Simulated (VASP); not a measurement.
# MoS2 (P-3m1) in VASP: further runs, part 2 of 2

VASP 6.6.1. Earlier steps stand in the parts before.

**4. Single point, PBEsol**

This run uses another cell than the first one, of 20.12 Å³/atom.

File INCAR:

```
SYSTEM = MoS2
ALGO = Normal
EDIFF = 1E-6
ENCUT = 500
GGA = PS
GGA_COMPAT = .FALSE.
ISIF = 2
ISMEAR = -1
LASPH = .TRUE.
LCHARG = .FALSE.
LREAL = .FALSE.
LWAVE = .FALSE.
NBANDS = 20
NELM = 120
PREC = Accurate
SIGMA = 0.1
```

File KPOINTS:

```
k-points
0
G
  10 10 5
  0 0 0
```

File POSCAR:

```
MoS2
1.0
    3.2907642493      0.0000000000      0.0000000000
   -1.6453821246      2.8498854390      0.0000000000
    0.0000000000      0.0000000000      6.4362788402
Mo S
1 2
Direct
    0.0000000000      0.0000000000      0.5000000000
    0.3333333333      0.6666666667      0.2553193200
    0.6666666667      0.3333333333      0.7446806800
```

Potentials or basis: VASP PAW PBE potentials, release 64 (Mo_sv, S).

Started as:

```console
$ cat potpaw_PBE.64/Mo_sv/POTCAR potpaw_PBE.64/S/POTCAR > POTCAR
$ mpirun -np 1 vasp_std > vasp.out
```

OUTCAR:

```text
SYSTEM = MoS2
   EDIFF = 1E-6
   ENCUT = 500
   GGA = PS
   ISIF = 2
   ISMEAR = -1
   LASPH = .TRUE.
   LREAL = .FALSE.
   NELM = 120
   PREC = Accurate

 ion  position               nearest neighbor table
   1  0.000  0.000  0.500-   2 2.47   3 2.47   3 2.47   2 2.47   3 2.47   2 2.47
   2  0.333  0.667  0.255-   1 2.47   1 2.47   1 2.47
   3  0.667  0.333  0.745-   1 2.47   1 2.47   1 2.47

  LATTYP: Found a hexagonal cell.
 ALAT       =     3.2907642493
 C/A-ratio  =     1.9558614208

  Lattice vectors:
[... 742 lines left out ...]

  FORCE on cell =-STRESS in cart. coord.  units (eV):
  Direction    XX          YY          ZZ          XY          YZ          ZX
  --------------------------------------------------------------------------------------
  -------------------------------------------------------------------------------------
  Total       -3.9990730     -3.9990730     -2.9974626     -0.0000000      0.0000000     -0.0000000
  in kB     -106.1477730   -106.1477731    -79.5619338     -0.0000000      0.0000000     -0.0000000
  external PRESSURE =     -97.2858266 kB  Pullay stress =       0.0000000 kB

 VOLUME and BASIS-vectors are now :
 -----------------------------------------------------------------------------
  energy-cutoff  :      500.00
  volume of cell :       60.36
      direct lattice vectors                 reciprocal lattice vectors
     3.290764249  0.000000000  0.000000000     0.303880778  0.175445649  0.000000000
    -1.645382125  2.849885439  0.000000000     0.000000000  0.350891298  0.000000000
     0.000000000  0.000000000  6.436278840     0.000000000  0.000000000  0.155369279

 POSITION                                       TOTAL-FORCE (eV/Angst)
 -----------------------------------------------------------------------------------
      0.00000      0.00000      3.21814         0.000000      0.000000      0.000000
     -0.00000      1.89992      1.64331         0.000000     -0.000000      0.825293
      1.64538      0.94996      4.79297        -0.000000      0.000000     -0.825293
 -----------------------------------------------------------------------------------
    total drift:                                0.000000     -0.000000      0.000000

  FREE ENERGIE OF THE ION-ELECTRON SYSTEM (eV)
  ---------------------------------------------------
  free  energy   TOTEN  =       -22.4475695504 eV

  energy  without entropy=      -22.4023414255  energy(sigma->0) =      -22.42495549
```

OSZICAR:

```text
N       E                     dE             d eps       ncg     rms          rms(c)
DAV:   1     0.184042289782E+03    0.18404E+03   -0.14501E+04  2536   0.117E+03
DAV:   2    -0.167747529237E+02   -0.20082E+03   -0.19606E+03  2856   0.304E+02
DAV:   3    -0.241638773755E+02   -0.73891E+01   -0.72936E+01  2904   0.552E+01
DAV:   4    -0.242556392779E+02   -0.91762E-01   -0.91599E-01  2804   0.645E+00
DAV:   5    -0.242571353326E+02   -0.14961E-02   -0.14956E-02  2948   0.811E-01    0.205E+01
DAV:   6    -0.231919094917E+02    0.10652E+01   -0.18437E+01  2400   0.221E+01    0.905E+00
DAV:   7    -0.226074698288E+02    0.58444E+00   -0.78851E+00  2392   0.138E+01    0.522E+00
DAV:   8    -0.224492567886E+02    0.15821E+00   -0.86120E-01  2596   0.494E+00    0.163E+00
DAV:   9    -0.224495115468E+02   -0.25476E-03   -0.32823E-02  2660   0.107E+00    0.590E-01
DAV:  10    -0.224478302639E+02    0.16813E-02   -0.20958E-02  2548   0.846E-01    0.212E-01
DAV:  11    -0.224476221019E+02    0.20816E-03   -0.10447E-03  2640   0.200E-01    0.779E-02
DAV:  12    -0.224475619340E+02    0.60168E-04   -0.18675E-04  2668   0.786E-02    0.461E-02
DAV:  13    -0.224475687603E+02   -0.68263E-05   -0.89573E-05  2480   0.538E-02    0.108E-02
DAV:  14    -0.224475695504E+02   -0.79009E-06   -0.28553E-06  2768   0.105E-02
   1 F= -.22447570E+02 E0= -.22424955E+02  d E =-.452281E-01
```

stdout:

```text
POSCAR found type information on POSCAR MoS
 POSCAR found :  2 types and       3 ions
 scaLAPACK will be used
 -----------------------------------------------------------------------------
|                                                                             |
|                                                                             |
|     You enforced a specific xc type in the INCAR file but a different       |
|     I HOPE YOU KNOW WHAT YOU ARE DOING!                                     |
|                                                                             |
 -----------------------------------------------------------------------------

 LDA part: xc-table for (Slater+PW92), standard interpolation
 POSCAR, INCAR and KPOINTS ok, starting setup
 FFT: planning ... GRIDC
 FFT: planning ... GRID_SOFT
 FFT: planning ... GRID
 WAVECAR not read
 entering main loop
```

Run time: 31 s. Hardware: 1 thread of Intel Xeon 8481C, shared host; peak memory 0.2 GiB.

What came out:

* Free energy: -22.4476 eV
* Pressure: -9.7 GPa
* Largest force: 0.825 eV/Å
* Band gap on the k mesh: zero (bands 13 and 14 overlap by 0.76 eV)

Forces on the atoms (eV/Å):
```
Mo   0.000  0.000  0.000
S    0.000  0.000  0.825
S    0.000  0.000 -0.825
```

Stress tensor (GPa, compression positive):
```
-10.61   0.00   0.00
  0.00 -10.61   0.00
  0.00   0.00  -7.96
```

Levels at points of the mesh, in eV from the Fermi level:
```
           k point  band 9  band 10  band 11  band 12  band 13  band 14  band 15  band 16  band 17  band 18
(0.00, 0.00, 0.00)   -3.77    -1.75    -0.94    -0.85    -0.85    -0.32    -0.32     2.99     2.99     5.61
(0.50, 0.00, 0.00)   -4.48    -3.84    -3.04    -1.69    -1.62     0.85     1.57     3.39     3.61     5.54
```

Caveat: the cell stands under tension; the PAW data sets were made with another functional, which shifts forces and pressure a little; this functional lacks dispersion, which binds layers or chains, so the pressure and a relaxed spacing across them are unreliable.

**5. The runs side by side**

| cell | gap on the mesh (eV) | pressure (GPa) | largest force (eV/Å) |
| --- | --- | --- | --- |
| a = 3.184, b = 3.184, c = 6.227 Å, angles 90.0, 90.0, 120.0°, 3 atoms | none | 2.4 | 0.70 |
| a = 3.206, b = 3.206, c = 6.270 Å, angles 90.0, 90.0, 120.0°, 3 atoms | none | -0.6 | 0.35 |
| a = 3.291, b = 3.291, c = 6.436 Å, angles 90.0, 90.0, 120.0°, 3 atoms | none | -9.7 | 0.83 |

Alike in all rows: task single point; level PBEsol; potentials or basis VASP PAW PBE potentials, release 64 (Mo_sv, S); no spin polarisation; k mesh 10 × 10 × 5; cutoff (eV) 500; smearing fermi-dirac 0.1 eV.

Caveats: the PAW data sets were made with another functional, which shifts forces and pressure a little; this functional lacks dispersion, which binds layers or chains, so the pressure and a relaxed spacing across them are unreliable; the cell stands under tension (at least some runs).

Absolute energies hang on the potentials; compare differences alone.
